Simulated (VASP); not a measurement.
Wanted: the native input for a VASP 6.6.1 run.

```yaml
Task: single point
Functional: r2SCAN
Dispersion: rVV10
Potentials_or_basis: VASP PAW PBE potentials, release 64 (In_d, P)
Cutoff: 550 eV
k_mesh: 8 × 8 × 8
Occupations: gaussian, width 0.02 eV
Spin: no spin polarisation
Dipole_correction: no
Further_INCAR_settings: ALGO = Normal; EDIFF = 1e-06; NBANDS = 16
```

Crystal: InP.

```
In P
1.0
     0.00000    2.94293    2.94293
     2.94293    0.00000    2.94293
     2.94293    2.94293    0.00000
In P
1 1
Direct
  0.00000 0.00000 0.00000
  0.25000 0.25000 0.25000
```

The input as run:

POSCAR

```
InP
1.0
    0.0000000000      2.9429261236      2.9429261236
    2.9429261236      0.0000000000      2.9429261236
    2.9429261236      2.9429261236      0.0000000000
In P
1 1
Direct
    0.0000000000      0.0000000000      0.0000000000
    0.2500000000      0.2500000000      0.2500000000
```

INCAR.step1

```
SYSTEM = InP
PREC = Accurate ; ENCUT = 550
ISMEAR = 0 ; SIGMA = 0.02
LREAL = .FALSE. ; LASPH = .TRUE.
NELM = 120 ; NBANDS = 16
GGA = PE ; ALGO = Normal
EDIFF = 1E-5 ; LWAVE = .TRUE.
LCHARG = .FALSE. ; GGA_COMPAT = .FALSE.
```

INCAR.step2

```
SYSTEM = InP
PREC = Accurate ; ENCUT = 550
EDIFF = 1E-6 ; ISMEAR = 0
SIGMA = 0.02 ; LREAL = .FALSE.
LASPH = .TRUE. ; NELM = 120
ALGO = Normal ; ISIF = 2
LWAVE = .FALSE. ; LCHARG = .TRUE.
METAGGA = R2SCAN ; LMIXTAU = .TRUE.
LUSE_VDW = .TRUE. ; IVDW_NL = 2
BPARAM = 11.95 ; CPARAM = 0.0093
LELF = .TRUE. ; LVHAR = .TRUE.
NBANDS = 16 ; ISTART = 1
GGA_COMPAT = .FALSE.
```

KPOINTS

```
Automatic mesh
0
G
  8 8 8
  0 0 0
```

Potentials or basis: VASP PAW PBE potentials, release 64 (In_d, P).

Command:

```console
$ cat potpaw_PBE.64/In_d/POTCAR potpaw_PBE.64/P/POTCAR > POTCAR
$ cp INCAR.step1 INCAR
$ mpirun -np 1 vasp_std > vasp.out
$ cp INCAR.step2 INCAR
$ mpirun -np 1 vasp_std > vasp.out
```

Results of the run:

```json
{
 "Pressure": "0.0 GPa",
 "Band gap on the k mesh": "1.07 eV"
}
```

Caveat: the PAW data sets were made with another functional, which shifts forces and pressure a little; spin-orbit coupling is left out, which moves the levels of the heavy elements.

Run time: 110 s on 1 thread of Intel Xeon 8481C, with other jobs on the host, peak memory 0.33 GiB.
